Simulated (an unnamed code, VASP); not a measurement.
## One calculation of Pb, two programs

```
CELL_PARAMETERS angstrom
0.00000 2.43755 2.43755
2.43755 0.00000 2.43755
2.43755 2.43755 0.00000
ATOMIC_POSITIONS crystal
Pb 0.00000 0.00000 0.00000
```

Alike in both runs: task single point; functional LDA; k mesh 11 × 11 × 11; occupations fermi-dirac, width 1 eV; no spin polarisation.

```csv
,VASP,unnamed code
version,VASP 6.6.1,unnamed code
potentials or method,"VASP PAW LDA potentials, release 64 (Pb_d), cutoff 520 eV","plane waves (420 eV) with PAW, scalar-relativistic"
valence electrons in the cell,14,14
```

```csv
,VASP,unnamed code,unnamed code less VASP
pressure (GPa),4.2,4.1,-0.06
```

LDA's correlation is that of Perdew and Zunger in VASP and of Perdew and Wang (1992) in the unnamed code.

Neither program's run includes spin-orbit coupling.

Run times:

- unnamed code: 1.1 s of wall time on 2 threads of an Arm Neoverse N1, started by `dft run input.yaml --threads 2 --pin off --max-ram 5120MiB --backend cpu --events-out ev --progress --plain --runs-dir out`.

Each time is that of a single run on a host shared with other jobs, which can slow it. A run may also have computed things that aren't shown. The unnamed code was a development build.
